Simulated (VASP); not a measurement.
# C (I4_1/amd) in VASP: single point with r2SCAN

Aim: the single point of C with r2SCAN.

Program: VASP 6.6.1. These are calculated values, not measurements. Logs are shortened: lines on timing, memory, paths and dates and some standing lists are left out, and cuts for length are marked.

## 1. The cell of the first run

It takes space group I4_1/amd (No. 141, tetragonal). The conventional cell has a = 2.517 Å, b = 2.517 Å, c = 3.583 Å, α = 90.00°, β = 90.00°, γ = 90.00°. C (site symmetry -4m2) has 4 C at 1.54 Å within 2.1 Å.

## 2. Single point, r2SCAN (uniaxial z strain +0.6%)

Input file POSCAR:

```
C
1.0
    0.0000000000      1.7801241411      1.7913389232
    1.7801241411      0.0000000000      1.7913389232
    1.7801241411      1.7801241411      0.0000000000
C
2
Direct
    0.0000000000      0.0000000000      0.0000000000
    0.2500000000      0.2500000000      0.2500000000
```

Input file INCAR.step1:

```
SYSTEM = C
PREC = Accurate
ENCUT = 1430
ISMEAR = 0
SIGMA = 0.01
LREAL = .False.
LASPH = .True.
NELM = 120
NBANDS = 11
GGA = PE
ALGO = Normal
EDIFF = 1E-5
LWAVE = .True.
LCHARG = .False.
GGA_COMPAT = .False.
```

Input file INCAR.step2:

```
SYSTEM = C
PREC = Accurate
ENCUT = 1430
EDIFF = 1E-6
ISMEAR = 0
SIGMA = 0.01
LREAL = .False.
LASPH = .True.
NELM = 120
ALGO = Normal
ISIF = 2
LWAVE = .False.
LCHARG = .False.
METAGGA = R2SCAN
LMIXTAU = .True.
NBANDS = 11
ISTART = 1
GGA_COMPAT = .False.
```

Input file KPOINTS:

```
regular mesh
0
Gamma
  12 12 12
  0 0 0
```

Potentials or basis: VASP PAW PBE potentials, release 64 (C_h).

Launch:

```
cat potpaw_PBE.64/C_h/POTCAR > POTCAR
cp INCAR.step1 INCAR
mpirun -np 1 vasp_std > vasp.out
cp INCAR.step2 INCAR
mpirun -np 1 vasp_std > vasp.out
```

OUTCAR:

```text
SYSTEM = C
   PREC = Accurate
   ENCUT = 1430
   EDIFF = 1E-6
   ISMEAR = 0
   LREAL = .False.
   LASPH = .True.
   NELM = 120
   ISIF = 2
   METAGGA = R2SCAN
   ISTART = 1

 ion  position               nearest neighbor table
   1  0.000  0.000  0.000-
   2  0.250  0.250  0.250-

  LATTYP: Found a body centered tetragonal cell.
 ALAT       =     2.5174757031
 C/A-ratio  =     1.4231231078

  Lattice vectors:

 A1 = (  -1.7801241411,   0.0000000000,   1.7913389232)
 A2 = (   1.7801241411,   0.0000000000,   1.7913389232)
 A3 = (   0.0000000000,   1.7801241411,  -1.7913389232)

Analysis of symmetry for initial positions (statically):
=====================================================================
 Subroutine PRICEL returns:
 Original cell was already a primitive cell.

 Routine SETGRP: Setting up the symmetry group for a
 body centered tetragonal supercell.

 Subroutine GETGRP returns: Found 16 space group operations
 (whereof  8 operations were pure point group operations)
 out of a pool of 16 trial point group operations.

The static configuration has the point symmetry D_2d.
 The point group associated with its full space group is D_4h.

Analysis of symmetry for dynamics (positions and initial velocities):
=====================================================================
 Subroutine PRICEL returns:
 Original cell was already a primitive cell.

 Routine SETGRP: Setting up the symmetry group for a
 body centered tetragonal supercell.

 Subroutine GETGRP returns: Found 16 space group operations
 (whereof  8 operations were pure point group operations)
 out of a pool of 16 trial point group operations.

The dynamic configuration has the point symmetry D_2d.
 The point group associated with its full space group is D_4h.

 Subroutine INISYM returns: Found 16 space group operations
 (whereof  8 operations are pure point group operations),
 and found     1 'primitive' translations

----------------------------------------------------------------------------------------

                                     Primitive cell

  volume of cell :      11.3529

  direct lattice vectors                    reciprocal lattice vectors
     0.000000000  1.780124141  1.791338923    -0.280879287  0.280879287  0.279120826
     1.780124141  0.000000000  1.791338923     0.280879287 -0.280879287  0.279120826
     1.780124141  1.780124141  0.000000000     0.280879287  0.280879287 -0.279120826

  length of vectors
     2.525418202  2.525418202  2.517475703     0.485484071  0.485484071  0.485484071

  position of ions in fractional coordinates (direct lattice)
     0.000000000  0.000000000  0.000000000
     0.250000000  0.250000000  0.250000000

  ion indices of the primitive-cell ions
   primitive index   ion index
                 1           1
                 2           2

----------------------------------------------------------------------------------------

 KPOINTS: regular mesh

Automatic generation of k-mesh.
 Grid dimensions read from file:
 generate k-points for:   12   12   12

 Generating k-lattice:

  Cartesian coordinates                     Fractional coordinates (reciprocal lattice)
    -0.023406607  0.023406607  0.023260069     0.083333333  0.000000000  0.000000000
     0.023406607 -0.023406607  0.023260069     0.000000000  0.083333333  0.000000000
     0.023406607  0.023406607 -0.023260069     0.000000000  0.000000000  0.083333333

  Length of vectors
     0.040457006  0.040457006  0.040457006

  Shift w.r.t. Gamma in fractional coordinates (k-lattice)
     0.000000000  0.000000000  0.000000000

 Subroutine IBZKPT returns following result:
 ===========================================

 Found    163 irreducible k-points:

 Following reciprocal coordinates:
            Coordinates               Weight
  0.000000  0.000000  0.000000      1.000000
  0.083333  0.000000  0.000000      8.000000
  0.166667 -0.000000  0.000000      8.000000
  0.250000 -0.000000  0.000000      8.000000
  0.333333  0.000000  0.000000      8.000000
  0.416667  0.000000  0.000000      8.000000
[... 16 lines left out ...]
  0.500000  0.166667  0.000000      8.000000
 -0.416667  0.166667  0.000000      8.000000
 [... further k-points ...]
   k-points           NKPTS =    163   k-points in BZ     NKDIM =    163   number of bands    NBANDS=     11
   number of dos      NEDOS =    301   number of ions     NIONS =      2
   total plane-waves  NPLWV =  32768
   dimension x,y,z NGX =    32 NGY =   32 NGZ =   32
   dimension x,y,z NGXF=    64 NGYF=   64 NGZF=   64
   ions per type =               2
   NGX,Y,Z   is equivalent  to a cutoff of  21.07, 21.07, 21.13 a.u.
   NGXF,Y,Z  is equivalent  to a cutoff of  42.13, 42.13, 42.26 a.u.
 SYSTEM =  C
   PREC   = accura    normal or accurate (medium, high low for compatibility)
   ISTART =      1    job   : 0-new  1-cont  2-samecut
   ICHARG =      0    charge: 1-file 2-atom 10-const
   ISPIN  =      1    spin polarized calculation?
   LNONCOLLINEAR =      F non collinear calculations
   LSORBIT =      F    spin-orbit coupling
   LASPH  =      T    aspherical Exc in radial PAW
   ENCUT  = 1430.0 eV 105.10 Ry   10.25 a.u.   7.79  7.79  7.76*2*pi/ulx,y,z
   NELM   =    120;   NELMIN=  2; NELMDL=  0     # of ELM steps
   EDIFF  = 0.1E-05   stopping-criterion for ELM
   LREAL  =      F    real-space projection
[... 7 lines left out ...]
   TEBEG  =    0.0;   TEEND  =   0.0 temperature during run
   PSTRESS=    0.0 pullay stress
   NELECT =       8.0000    total number of electrons
   NUPDOWN=      -1.0000    fix difference up-down
   EMIN   =  10.00;   EMAX   =-10.00  energy-range for DOS
   EFERMI =   0.00;   METHOD = LEGACY
   ISMEAR =     0;   SIGMA  =   0.01  broadening in eV -4-tet -1-fermi 0-gaus
   EFERMI_NEDOS =   21; number of points for ismear=-14 and -15
   IALGO  =     38    algorithm
   IMIX   =      4    mixing-type and parameters
     AMIX     =   0.40;   BMIX     =  1.00
     AMIX_MAG =   1.60;   BMIX_MAG =  1.00
  volume/ion in A,a.u.               =       5.68        38.31
  Fermi-wavevector in a.u.,A,eV,Ry     =   1.456807  2.752966 28.875466  2.122287
  Thomas-Fermi vector in A             =   2.573682
   LORBIT       =      0    0 simple, 1 ext, 2 COOP (PROOUT), +10 PAW based schemes
   METAGGA = R2SCAN    functional components
   LHFCALC =     F    Hartree Fock is set to
   AEXX    =    0.0000 exact exchange contribution
   IVDW    =     0    specifies the selected vdW correction
   LEPSILON=     F    determine dielectric tensor
   LRPA    =     F    only Hartree local field effects (RPA)
 non-spin polarized calculation
 Gauss-broadening in eV      SIGMA  =   0.01
  energy-cutoff  :     1430.00
  volume of cell :       11.35
 maximum number of plane-waves:      1411
   NGX = 15   NGY = 15   NGZ = 15

 number of electron       8.0000000 magnetization

 Free energy of the ion-electron system (eV)
  ---------------------------------------------------
  ext. energy  EPLUGINS =         0.00000000
  ---------------------------------------------------
  free energy    TOTEN  =       -19.72091059 eV

  energy without entropy =      -19.72091059  energy(sigma->0) =      -19.72091059

 E-fermi :  11.0925     XC(G=0): -14.2655

 val. band max:       10.9282777397   @ k =   0.0000   0.0000   0.0000
 cond. band min:      15.2163162289   @ k =   0.3333   0.0000   0.3333
 fundamental gap:      4.2880384892
 Fermi energy:        11.0925121747

 k-point     1 :       0.0000    0.0000    0.0000
  band No.  band energies     occupation
      1     -11.7630      2.00000
      2      10.8283      2.00000
      3      10.9283      2.00000
      4      10.9283      2.00000
      5      16.7441      0.00000
      6      16.7441      0.00000
      7      16.8281      0.00000
      8      24.7265      0.00000
      9      31.2836      0.00000
     10      38.0639      0.00000
     11      38.4067      0.00000

 k-point     2 :       0.0833    0.0000    0.0000
  band No.  band energies     occupation
      1     -11.5623      2.00000
      2       9.5842      2.00000
      3      10.5195      2.00000
      4      10.5876      2.00000
      5      17.1962      0.00000
      6      17.2399      0.00000
      7      17.5400      0.00000
      8      24.9308      0.00000
      9      31.6289      0.00000
     10      36.0777      0.00000
     11      36.3369      0.00000

 k-point     3 :       0.1667   -0.0000    0.0000
  band No.  band energies     occupation
      1     -10.9630      2.00000
      2       6.9020      2.00000
      3       9.7709      2.00000
      4       9.8503      2.00000
      5      18.1800      0.00000
      6      18.2081      0.00000
      7      18.6686      0.00000
      8      25.5201      0.00000
      9      32.3490      0.00000
     10      34.4799      0.00000
     11      34.6677      0.00000

 k-point     4 :       0.2500   -0.0000    0.0000
  band No.  band energies     occupation
      1      -9.9746      2.00000
      2       3.9114      2.00000
      3       8.9992      2.00000
      4       9.0925      2.00000
      5      19.0877      0.00000
      6      19.1021      0.00000
      7      19.4220      0.00000
      8      26.3407      0.00000
      9      32.7827      0.00000
     10      34.1199      0.00000
     11      34.2226      0.00000
[... 239 lines left out ...]
 k-point    22 :       0.4167    0.1667    0.0000
  band No.  band energies     occupation
      1      -7.4390      2.00000
      2       0.5803      2.00000
      3       6.2883      2.00000
      4       6.6726      2.00000
      5      18.0022      0.00000
      6      22.5010      0.00000
      7      22.5245      0.00000
      8      24.3732      0.00000
      9      33.1611      0.00000
     10      34.4869      0.00000
     11      39.5200      0.00000

 k-point    23 :       0.5000    0.1667    0.0000
  band No.  band energies     occupation
      1      -5.8194      2.00000
      2      -1.7369      2.00000
      3       5.5341      2.00000
      4       6.7677      2.00000
      5      18.4483      0.00000
      6      22.2306      0.00000
      7      22.5914      0.00000
      8      26.1183      0.00000
      9      32.1748      0.00000
     10      36.0252      0.00000
     11      38.7185      0.00000

 k-point    24 :      -0.4167    0.1667    0.0000
  band No.  band energies     occupation
      1      -5.3683      2.00000
      2      -2.2831      2.00000
      3       5.0302      2.00000
      4       7.1676      2.00000
      5      18.9157      0.00000
      6      21.7008      0.00000
      7      22.5583      0.00000
      8      27.3296      0.00000
      9      31.4696      0.00000
     10      36.1467      0.00000
     11      36.8746      0.00000

 [... further k-points ...]

------------------------ aborting loop because EDIFF is reached ----------------------------------------

  FORCE on cell =-STRESS in cart. coord.  units (eV):
  Direction    XX          YY          ZZ          XY          YZ          ZX
  --------------------------------------------------------------------------------------
  -------------------------------------------------------------------------------------
  Total       -0.0939725     -0.0939725     -0.5360865      0.0000000     -0.0000000      0.0000000
  in kB      -13.2618148    -13.2618148    -75.6549123      0.0000000     -0.0000000      0.0000000
  external PRESSURE =     -34.0595140 kB  Pullay stress =       0.0000000 kB

 VOLUME and BASIS-vectors are now :
 -----------------------------------------------------------------------------
  energy-cutoff  :     1430.00
  volume of cell :       11.35
      direct lattice vectors                 reciprocal lattice vectors
     0.000000000  1.780124141  1.791338923    -0.280879287  0.280879287  0.279120826
     1.780124141  0.000000000  1.791338923     0.280879287 -0.280879287  0.279120826
     1.780124141  1.780124141  0.000000000     0.280879287  0.280879287 -0.279120826

 POSITION                                       TOTAL-FORCE (eV/Angst)
 -----------------------------------------------------------------------------------
      0.00000      0.00000      0.00000         0.000000      0.000000     -0.000000
      0.89006      0.89006      0.89567        -0.000000     -0.000000      0.000000
 -----------------------------------------------------------------------------------
    total drift:                               -0.000000      0.000000      0.000000

  FREE ENERGIE OF THE ION-ELECTRON SYSTEM (eV)
  ---------------------------------------------------
  free  energy   TOTEN  =       -19.7209105890 eV

  energy  without entropy=      -19.7209105890  energy(sigma->0) =      -19.72091059
```

Wall time 1.7 min (1 thread of Intel Xeon Platinum 8488C (Sapphire Rapids), shared host); peak memory 0.22 GiB.

What came out:

| Item | Value |
| --- | --- |
| Free energy | -19.7209 eV |
| Pressure | -3.4 GPa |
| Band gap on the k mesh | 4.29 eV (least direct gap 5.82 eV) |

Levels at points of the mesh, in eV from the valence-band top:
```csv
k point,band 1,band 2,band 3,band 4,band 5,band 6,band 7,band 8,band 9
"(0.00, 0.00, 0.00)",-22.69,-0.10,0.00,0.00,5.82,5.82,5.90,13.80,20.36
"(0.50, 0.00, 0.00)",-16.75,-14.05,-3.06,-2.94,8.80,8.90,9.16,16.69,23.16
"(0.50, 0.50, 0.00)",-13.66,-13.66,-6.60,-6.60,5.09,5.09,17.85,17.85,24.51
"(0.50, 0.00, 0.50)",-13.56,-13.56,-6.70,-6.70,4.94,4.94,17.88,17.88,24.60
```

Caveat: the cell differs from its parent crystal (uniaxial z strain +0.6%); the stress differs along the axes, from -8 to -1 GPa; the PAW data sets were made with another functional, which shifts forces and pressure a little. A k mesh can miss the band edges.
